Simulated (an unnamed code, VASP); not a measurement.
# One calculation of MgSe, two programs

```
CELL_PARAMETERS angstrom
0.00000 2.93885 3.01004
2.93885 0.00000 3.01004
2.93885 2.93885 0.00000
ATOMIC_POSITIONS crystal
Mg 0.00000 0.00000 0.00000
Se 0.25000 0.25000 0.25000
```

Alike in both runs: task single point; functional PBEsol; k mesh 6 × 6 × 6; no spin polarisation.

```csv
,VASP,unnamed code
version,VASP 6.6.1,unnamed code
potentials or method,"VASP PAW PBE potentials, release 64 (Mg, Se), cutoff 600 eV","scalar-relativistic, plane waves, PAW"
occupations,"gaussian, width 0.01 eV",fixed
valence electrons in the cell,8,26
```

The unnamed code gave:

```
gap on the k mesh at the Fermi level (eV)                     : 2.52
least direct gap on the mesh (eV)                             : 2.52
pressure (GPa)                                                : 0.3
traceless stress, the component that is largest in VASP (GPa) : -0.28
```

**Question.** Estimate VASP's values.

**Answer.** gap on the k mesh at the Fermi level (eV): 2.52; least direct gap on the mesh (eV): 2.52; pressure (GPa): 0.3; traceless stress, the component that is largest in VASP (GPa): -0.29.

VASP's potentials were made for PBE, not for PBEsol, and the unnamed code warns of the same on its side. VASP's potentials hold 8 valence electrons a cell and the unnamed code's 26, so a difference there can come from the potentials and not from the codes.

How long it took:

- unnamed code: 4 s of wall time on 3 threads of an Intel Xeon at 2.6 GHz (Ice Lake), started by `dft run input.yaml --threads 3 --pin off --max-ram 6144MiB --backend cpu --events-out ev --progress --plain --runs-dir out`.

Each run was timed once on a shared host, so it is rough. A run may also have computed things that aren't shown. The unnamed code was a development build.
